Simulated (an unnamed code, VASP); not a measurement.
# CdSe in VASP and in the unnamed code

```
Cd Se
1.0
     4.24747    0.00000    0.00000
    -2.12374    3.67842    0.00000
     0.00000    0.00000    6.94185
Cd Se
2 2
Direct
  0.66667 0.33333 0.50026
  0.33333 0.66667 0.00026
  0.66667 0.33333 0.87560
  0.33333 0.66667 0.37560
```

Alike in both runs: functional LDA; k mesh 15 × 15 × 8; occupations gaussian, width 0.02 eV; no spin polarisation.

The unnamed code relaxed the structure, and its values are those at the end. VASP's run is a single point on that final structure, the one shown.

|  | VASP | unnamed code |
| --- | --- | --- |
| version | VASP 6.6.1 | unnamed code |
| potentials or method | VASP PAW LDA potentials, release 64 (Cd, Se) | scalar-relativistic, plane waves, PAW |
| plane-wave cutoff (eV) | 500 | 420 |
| valence electrons in the cell | 36 | 72 |

```csv
,VASP,unnamed code,unnamed code less VASP
gap on the k mesh at the Fermi level (eV),0.50,0.46,-0.032
least direct gap on the mesh (eV),0.50,0.46,-0.032
pressure (GPa),0.5,0.0,-0.49
```

The unnamed code warns that its potentials were made for another functional, while VASP's fit it. LDA's correlation is that of Perdew and Zunger in VASP and of Perdew and Wang (1992) in the unnamed code. VASP's potentials hold 36 valence electrons a cell and the unnamed code's 72, so a difference there can come from the potentials and not from the codes.

Cost of the runs:

- unnamed code: 97 s of wall time on 4 threads of an Arm Neoverse V2, started by `dft run input.yaml --threads 4 --pin off --max-ram 10240MiB --backend cpu --events-out ev --progress --plain --runs-dir out`.

Each run was timed once on a shared host, so it is rough. The unnamed code's time covers its whole relaxation, of 6 steps. The unnamed code was a development build. These times show the scale of the cost.
